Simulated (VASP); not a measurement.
Runs of VASP 6.6.1 on Pt. The structure is that of space group P6_3/mmc (No. 194), or close to it. The cells are those of the table. This isn't the form of Pt at room conditions, which is fcc.

```csv
task,cell,k mesh,cutoff (eV),gap on the mesh (eV),pressure (GPa),relaxed volume (Å³/atom)
single point,"a = 4.301, b = 4.301, c = 4.961 Å, angles 90.0, 90.0, 120.0°, 4 atoms",12 × 12 × 10,520,none,-0.4,-
relaxation of cell and atoms,"relaxed from a = 3.069, b = 3.069, c = 8.359 Å, angles 90.0, 90.0, 120.0°, 4 atoms",6 × 6 × 2,600,none,-0.1,(b)
relaxation of cell and atoms,"relaxed from a = 4.299, b = 4.299, c = 4.959 Å, angles 90.0, 90.0, 120.0°, 4 atoms",12 × 12 × 10,600,none,0.0,19.83
single point,"a = 3.069, b = 3.069, c = 8.359 Å, angles 90.0, 90.0, 120.0°, 4 atoms",6 × 6 × 2,520,none,(a),-
relaxation of cell and atoms,"relaxed from a = 4.301, b = 4.301, c = 4.925 Å, angles 90.0, 90.0, 120.0°, 4 atoms",6 × 6 × 4,600,none,-0.1,19.82
single point,"a = 4.301, b = 4.301, c = 4.925 Å, angles 90.0, 90.0, 120.0°, 4 atoms",6 × 6 × 2,520,none,-0.5,-
single point,"a = 4.299, b = 4.299, c = 4.959 Å, angles 90.0, 90.0, 120.0°, 4 atoms",6 × 6 × 4,520,none,-0.4,-
```

Alike in all rows: level PBEsol; potentials or basis VASP PAW PBE potentials, release 64 (Pt); no spin polarisation; smearing gaussian 0.1 eV.

**Question.** Estimate the missing entries.

**Answer.** (a) 353.1; (b) 19.64.

Caveats: some runs use coarse meshes; the PAW data sets were made with another functional, which shifts forces and pressure a little; spin-orbit coupling is left out, which moves the levels of the heavy elements; the volume moved by over 15 % at a fixed basis, so the end points are rough (at least some runs); atoms lie so close that the PAW spheres overlap strongly, which falsifies energies and pressures (at least some runs).

A k mesh can miss the band edges, and the runs leave out spin-orbit coupling on Pt.

A gap of «none» marks levels without a gap at the run's occupations.

Wall times with 4 atoms in the input: PBEsol single point (4 runs), 13 s to 2 min each; PBEsol cell relaxation (3 runs), 58 s to 7.7 min each. They ran on one MPI rank of Intel Xeon Platinum 8559C (Emerald Rapids). Launch command: `mpirun -np 1 vasp_std > vasp.out`. This isn't a like-for-like benchmark. The hosts were shared, so the times are rough.
